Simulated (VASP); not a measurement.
AlP:

```
CELL_PARAMETERS angstrom
0.01370 2.73926 2.73926
2.73926 0.01370 2.73926
2.73926 2.73926 0.01370
ATOMIC_POSITIONS crystal
Al 0.00036 0.00036 0.00036
P 0.24964 0.24964 0.24964
```

This cell differs from its parent crystal: epitaxial 111 strain -0.5%.

Base run:

| Property | Result |
| --- | --- |
| Program | VASP 6.6.1 |
| Functional | PBE |
| Potentials or basis | VASP PAW PBE potentials, release 64 (Al, P) |
| Cutoff | 500 eV |
| k mesh | 8 × 8 × 8 |
| Occupations | fermi-dirac, width 0.02 eV |
| Spin | no spin polarisation |

Its results: band gap on the k mesh 1.56 eV (least direct gap 3.26 eV); pressure 1.9 GPa.

Problem. The run is repeated on the same cell with these changes: k mesh from 8 × 8 × 8 to 4 × 4 × 4; occupations from fermi-dirac, width 0.02 eV to gaussian, width 0.01 eV. What comes out?

Solution. Band gap on the k mesh 1.54 eV (least direct gap 3.25 eV); pressure 2.3 GPa.

Caveats: some runs use coarse meshes.

A k mesh can miss the band edges.

Timing: of two timed runs behind this (PBE single point; inputs of 2 atoms), the shorter needed 4.9 s of wall time and the longer 18 s, on one MPI rank of Intel Xeon Platinum 8375C (Ice Lake). Launch command: `mpirun -np 1 vasp_std > vasp.out`. The hosts were shared with other jobs.
